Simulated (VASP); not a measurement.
CaB6, 7 atoms in the cell. The structure is cubic, space group Pm-3m (No. 221). Conventional cell: a = 4.137 Å, b = 4.137 Å, c = 4.137 Å, α = 90.00°, β = 90.00°, γ = 90.00°. Ca (site symmetry m-3m) has 24 B at 3.04 Å and 6 Ca at 4.14 Å within 4.2 Å. Within 2.2 Å of B (site symmetry 4mm) lie 5 B at 1.67 to 1.74 Å. 

| Quantity | Value |
| --- | --- |
| Program | VASP 6.6.1 |
| Task | single point |
| Functional | r2SCAN |
| Potentials or basis | VASP PAW PBE potentials, release 64 (Ca_sv, B) |
| Cutoff | 520 eV |
| k mesh | 8 × 8 × 8 |
| Occupations | gaussian, width 0.01 eV |
| Spin | no spin polarisation |
| Dipole correction | no |
| Further INCAR settings | ALGO = Normal; EDIFF = 1e-07; NBANDS = 23 |

Potentials or basis: VASP PAW PBE potentials, release 64 (Ca_sv, B).

Command:

```console
$ cat potpaw_PBE.64/Ca_sv/POTCAR potpaw_PBE.64/B/POTCAR > POTCAR
$ cp INCAR.step1 INCAR
$ mpirun -np 1 vasp_std > vasp.out
$ cp INCAR.step2 INCAR
$ mpirun -np 1 vasp_std > vasp.out
```

Hardware: 1 thread of Intel(R) Xeon(R) 6975P-C (Granite Rapids), on a shared host.

Problem. Estimate the wall time of this run.

Solution. It took 2.5 min on 1 thread of Intel(R) Xeon(R) 6975P-C (Granite Rapids), with other jobs on the host, peak memory 0.21 GiB. Counts: k points 35.
